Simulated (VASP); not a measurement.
# CdI2 in VASP: single point with PBE+D4

Aim: the single point of CdI2 with PBE+D4.

All numbers are computed with VASP 6.6.1; they aren't measurements. Logs are shortened: lines on timing, memory, paths and dates and some standing lists are left out, and cuts for length are marked.

### 1 The cell of the first run

The cell holds a slab with vacuum, 3 atoms: a = 4.295 Å, b = 4.295 Å, c = 29.240 Å, α = 90.00°, β = 90.00°, γ = 120.00°.

### 2 Single point, PBE+D4

Input file INCAR:

```
SYSTEM = CdI2
PREC = Accurate
ENCUT = 400
EDIFF = 1E-6
ISMEAR = 0
SIGMA = 0.04
LREAL = .FALSE.
LASPH = .TRUE.
NELM = 120
ALGO = Normal
ISIF = 2
LWAVE = .FALSE.
LCHARG = .FALSE.
LDIPOL = .TRUE.
IDIPOL = 3
DIPOL = 0.5 0.5 0.315
GGA = PE
IVDW = 13
NBANDS = 20
GGA_COMPAT = .FALSE.
NELMDL = -8
```

Input file KPOINTS:

```
Automatic mesh
0
G
  12 12 1
  0 0 0
```

Input file POSCAR:

```
CdI2
1.0
    4.2951084880      0.0000000000      0.0000000000
   -2.1475542440      3.7196730627      0.0000000000
    0.0000000000      0.0000000000     29.2400000000
I Cd
2 1
Direct
    0.3333333333      0.6666666667      0.2569751903
    0.6666666667      0.3333333333      0.3738780669
    0.0000000000      0.0000000000      0.3154768181
```

Potentials or basis: VASP PAW PBE potentials, release 64 (I, Cd).

Command:

```console
$ cat potpaw_PBE.64/I/POTCAR potpaw_PBE.64/Cd/POTCAR > POTCAR
$ mpirun -np 1 vasp_std > vasp.out
```

OUTCAR:

```text
SYSTEM = CdI2
   PREC = Accurate
   ENCUT = 400
   EDIFF = 1E-6
   ISMEAR = 0
   LREAL = .FALSE.
   LASPH = .TRUE.
   NELM = 120
   ISIF = 2
   GGA = PE
   IVDW = 13
   NELMDL = -8

 ion  position               nearest neighbor table
   1  0.333  0.667  0.257-   3 3.01   3 3.01   3 3.01
   2  0.667  0.333  0.374-   3 3.01   3 3.01   3 3.01
   3  0.000  0.000  0.315-   2 3.01   2 3.01   2 3.01   1 3.01   1 3.01   1 3.01

  LATTYP: Found a hexagonal cell.
 ALAT       =     4.2951084880
 C/A-ratio  =     6.8077442239

  Lattice vectors:

 A1 = (   4.2951084880,   0.0000000000,   0.0000000000)
 A2 = (  -2.1475542440,   3.7196730627,   0.0000000000)
 A3 = (   0.0000000000,   0.0000000000,  29.2400000000)

Analysis of symmetry for initial positions (statically):
=====================================================================
 Subroutine PRICEL returns:
 Original cell was already a primitive cell.

 Routine SETGRP: Setting up the symmetry group for a
 hexagonal supercell.

 Subroutine GETGRP returns: Found  6 space group operations
 (whereof  6 operations were pure point group operations)
 out of a pool of 24 trial point group operations.

The static configuration has the point symmetry C_3v.

Analysis of symmetry for dynamics (positions and initial velocities):
=====================================================================
 Subroutine PRICEL returns:
 Original cell was already a primitive cell.

 Routine SETGRP: Setting up the symmetry group for a
 hexagonal supercell.

 Subroutine GETGRP returns: Found  6 space group operations
 (whereof  6 operations were pure point group operations)
 out of a pool of 24 trial point group operations.

The dynamic configuration has the point symmetry C_3v.

 Subroutine INISYM returns: Found  6 space group operations
 (whereof  6 operations are pure point group operations),
 and found     1 'primitive' translations

----------------------------------------------------------------------------------------

                                     Primitive cell

  volume of cell :     467.1499

  direct lattice vectors                    reciprocal lattice vectors
     4.295108488  0.000000000  0.000000000     0.232822990  0.134420416  0.000000000
    -2.147554244  3.719673063  0.000000000     0.000000000  0.268840832  0.000000000
     0.000000000  0.000000000 29.240000000     0.000000000  0.000000000  0.034199726

  length of vectors
     4.295108488  4.295108488 29.240000000     0.268840832  0.268840832  0.034199726

  position of ions in fractional coordinates (direct lattice)
     0.333333333  0.666666667  0.256975190
     0.666666667  0.333333333  0.373878067
     0.000000000  0.000000000  0.315476818

  ion indices of the primitive-cell ions
   primitive index   ion index
                 1           1
                 2           2
                 3           3

----------------------------------------------------------------------------------------

 KPOINTS: Automatic mesh

Automatic generation of k-mesh.
 Grid dimensions read from file:
 generate k-points for:   12   12    1

 Generating k-lattice:

  Cartesian coordinates                     Fractional coordinates (reciprocal lattice)
     0.019401916  0.011201701  0.000000000     0.083333333 -0.000000000  0.000000000
     0.000000000  0.022403403  0.000000000     0.000000000  0.083333333  0.000000000
     0.000000000  0.000000000  0.034199726     0.000000000  0.000000000  1.000000000

  Length of vectors
     0.022403403  0.022403403  0.034199726

  Shift w.r.t. Gamma in fractional coordinates (k-lattice)
     0.000000000  0.000000000  0.000000000

 Subroutine IBZKPT returns following result:
 ===========================================

 Found     19 irreducible k-points:

 Following reciprocal coordinates:
            Coordinates               Weight
  0.000000  0.000000  0.000000      1.000000
  0.083333  0.000000  0.000000      6.000000
  0.166667  0.000000  0.000000      6.000000
  0.250000  0.000000  0.000000      6.000000
  0.333333  0.000000  0.000000      6.000000
  0.416667 -0.000000  0.000000      6.000000
[... 11 lines left out ...]
  0.333333  0.250000  0.000000     12.000000
  0.333333  0.333333  0.000000      2.000000
   k-points           NKPTS =     19   k-points in BZ     NKDIM =     19   number of bands    NBANDS=     20
   number of dos      NEDOS =    301   number of ions     NIONS =      3
   total plane-waves  NPLWV = 150528
   dimension x,y,z NGX =    28 NGY =   28 NGZ =  192
   dimension x,y,z NGXF=    56 NGYF=   56 NGZF=  384
   ions per type =               2   1
   NGX,Y,Z   is equivalent  to a cutoff of  10.84, 10.84, 10.92 a.u.
   NGXF,Y,Z  is equivalent  to a cutoff of  21.68, 21.68, 21.83 a.u.
 SYSTEM =  CdI2
   PREC   = accura    normal or accurate (medium, high low for compatibility)
   ISTART =      0    job   : 0-new  1-cont  2-samecut
   ICHARG =      2    charge: 1-file 2-atom 10-const
   ISPIN  =      1    spin polarized calculation?
   LNONCOLLINEAR =      F non collinear calculations
   LSORBIT =      F    spin-orbit coupling
   LASPH  =      T    aspherical Exc in radial PAW
   ENCUT  =  400.0 eV  29.40 Ry    5.42 a.u.   7.00  7.00 47.68*2*pi/ulx,y,z
   NELM   =    120;   NELMIN=  2; NELMDL= -8     # of ELM steps
   EDIFF  = 0.1E-05   stopping-criterion for ELM
   LREAL  =      F    real-space projection
   EDIFFG = 0.1E-04   stopping-criterion for IOM
   NSW    =      0    number of steps for IOM
   IBRION =     -1    ionic relax: 0-MD 1-quasi-New 2-CG
   NFREE  =      0    steps in history (QN), initial steepest desc. (CG)
   ISIF   =      2    stress and relaxation
   ISYM   =      2    0-nonsym 1-usesym 2-fastsym
   POTIM  = 0.5000    time-step for ionic-motion
   TEBEG  =    0.0;   TEEND  =   0.0 temperature during run
   PSTRESS=    0.0 pullay stress
   NELECT =      26.0000    total number of electrons
   NUPDOWN=      -1.0000    fix difference up-down
   EMIN   =  10.00;   EMAX   =-10.00  energy-range for DOS
   EFERMI =   0.00;   METHOD = LEGACY
   ISMEAR =     0;   SIGMA  =   0.04  broadening in eV -4-tet -1-fermi 0-gaus
   EFERMI_NEDOS =   21; number of points for ismear=-14 and -15
   IALGO  =     38    algorithm
   IMIX   =      4    mixing-type and parameters
     AMIX     =   0.40;   BMIX     =  1.00
     AMIX_MAG =   1.60;   BMIX_MAG =  1.00
  volume/ion in A,a.u.               =     155.72      1050.83
  Fermi-wavevector in a.u.,A,eV,Ry     =   0.625049  1.181171  5.315604  0.390686
  Thomas-Fermi vector in A             =   1.685819
   LORBIT       =      0    0 simple, 1 ext, 2 COOP (PROOUT), +10 PAW based schemes
   GGA     = PE    functional components
   LHFCALC =     F    Hartree Fock is set to
   AEXX    =    0.0000 exact exchange contribution
   IVDW    =    13    specifies the selected vdW correction
   LEPSILON=     F    determine dielectric tensor
   LRPA    =     F    only Hartree local field effects (RPA)
 non-spin polarized calculation
 Gauss-broadening in eV      SIGMA  =   0.04
  energy-cutoff  :      400.00
  volume of cell :      467.15
 maximum number of plane-waves:      8519
 NGX is ok and might be reduce to    28
   NGX = 13   NGY = 13   NGZ = 95

 dipolmoment           0.000000      0.000000      0.000007 electrons x Angstroem

 number of electron      26.0000011 magnetization

 dipolmoment           0.000000      0.000000     -0.000569 electrons x Angstroem

 Free energy of the ion-electron system (eV)
  ---------------------------------------------------
  ext. energy  EPLUGINS =         0.00000000
  ---------------------------------------------------
  free energy    TOTEN  =        -5.53391535 eV

  energy without entropy =       -5.53391535  energy(sigma->0) =       -5.53391535

 E-fermi :  -4.2404     XC(G=0):  -2.3144

 val. band max:       -4.4757335210   @ k =   0.0833   0.0000   0.0000
 cond. band min:      -1.9733328312   @ k =   0.5000   0.0000   0.0000
 fundamental gap:      2.5024006898
 Fermi energy:        -4.2403651866

 k-point     1 :       0.0000    0.0000    0.0000
  band No.  band energies     occupation
      1     -16.3040      2.00000
      2     -15.8102      2.00000
      3     -11.9436      2.00000
      4     -11.9436      2.00000
      5     -11.8244      2.00000
      6     -11.7565      2.00000
[... 12 lines left out ...]
     19       1.7981      0.00000
     20       1.9548      0.00000

 k-point     2 :       0.0833    0.0000    0.0000
  band No.  band energies     occupation
      1     -16.2731      2.00000
      2     -15.8031      2.00000
      3     -11.9387      2.00000
      4     -11.9287      2.00000
      5     -11.8183      2.00000
      6     -11.7583      2.00000
[... 12 lines left out ...]
     19       1.9123      0.00000
     20       2.0798      0.00000

 k-point     3 :       0.1667    0.0000    0.0000
  band No.  band energies     occupation
      1     -16.1862      2.00000
      2     -15.7837      2.00000
      3     -11.9265      2.00000
      4     -11.8878      2.00000
      5     -11.8012      2.00000
      6     -11.7615      2.00000
[... 12 lines left out ...]
     19       2.1826      0.00000
     20       2.3458      0.00000

 k-point     4 :       0.2500    0.0000    0.0000
  band No.  band energies     occupation
      1     -16.0605      2.00000
      2     -15.7581      2.00000
      3     -11.9148      2.00000
      4     -11.8436      2.00000
      5     -11.7715      2.00000
      6     -11.7545      2.00000
[... 314 lines left out ...]
 k-point    18 :       0.3333    0.2500    0.0000
  band No.  band energies     occupation
      1     -15.7252      2.00000
      2     -15.7045      2.00000
      3     -11.8215      2.00000
      4     -11.7938      2.00000
      5     -11.7413      2.00000
      6     -11.7195      2.00000
[... 12 lines left out ...]
     19       3.6971      0.00000
     20       3.8485      0.00000

 k-point    19 :       0.3333    0.3333    0.0000
  band No.  band energies     occupation
      1     -15.7075      2.00000
      2     -15.6991      2.00000
      3     -11.7875      2.00000
      4     -11.7869      2.00000
      5     -11.7298      2.00000
      6     -11.7166      2.00000
[... 12 lines left out ...]
     19       3.7526      0.00000
     20       3.8922      0.00000

------------------------ aborting loop because EDIFF is reached ----------------------------------------

 vacuum level on the upper side and lower side of the slab       (xc-potential included)        -0.151        -0.145

  DFT-D4 for vdW energy calculation

  Edisp (eV):   -0.80672

  FORCE on cell =-STRESS in cart. coord.  units (eV):
  Direction    XX          YY          ZZ          XY          YZ          ZX
  --------------------------------------------------------------------------------------
  -------------------------------------------------------------------------------------
  Total      -0.50490    -0.50490    -0.05194     0.00000     0.00000    -0.00000
  in kB      -1.73164    -1.73164    -0.17813     0.00000     0.00000    -0.00000
  external pressure =       -1.21 kB  Pullay stress =        0.00 kB

 VOLUME and BASIS-vectors are now :
 -----------------------------------------------------------------------------
  energy-cutoff  :      400.00
  volume of cell :      467.15
      direct lattice vectors                 reciprocal lattice vectors
     4.295108488  0.000000000  0.000000000     0.232822990  0.134420416  0.000000000
    -2.147554244  3.719673063  0.000000000     0.000000000  0.268840832  0.000000000
     0.000000000  0.000000000 29.240000000     0.000000000  0.000000000  0.034199726

 POSITION                                       TOTAL-FORCE (eV/Angst)
 -----------------------------------------------------------------------------------
     -0.00000      2.47978      7.51395         0.000000      0.000000     -0.018005
      2.14755      1.23989     10.93219        -0.000000     -0.000000      0.027394
      0.00000      0.00000      9.22454        -0.000000      0.000000     -0.009390
 -----------------------------------------------------------------------------------
    total drift:                               -0.000000      0.000000     -0.001026

  FREE ENERGIE OF THE ION-ELECTRON SYSTEM (eV)
  ---------------------------------------------------
  free  energy   TOTEN  =        -6.3406349546 eV

  energy  without entropy=       -6.3406349546  energy(sigma->0) =       -6.34063495

 vacuum level on the upper side and lower side of the slab         1.752         1.757
```

It took 3.1 min on 1 thread of Intel Xeon (Emerald Rapids), shared host; peak memory 0.43 GiB.

Results:

```yaml
Free_energy: -6.3406 eV
Largest_force: 0.027 eV/Å
Band_gap_on_the_k_mesh: 2.50 eV (least direct gap 2.68 eV)
Dispersion_energy_per_atom: -0.269 eV
```

Forces on the atoms (eV/Å):
```
I    0.000  0.000 -0.018
I    0.000  0.000  0.027
Cd   0.000  0.000 -0.009
```

Caveat: spin-orbit coupling is left out, which moves the levels of the heavy elements.
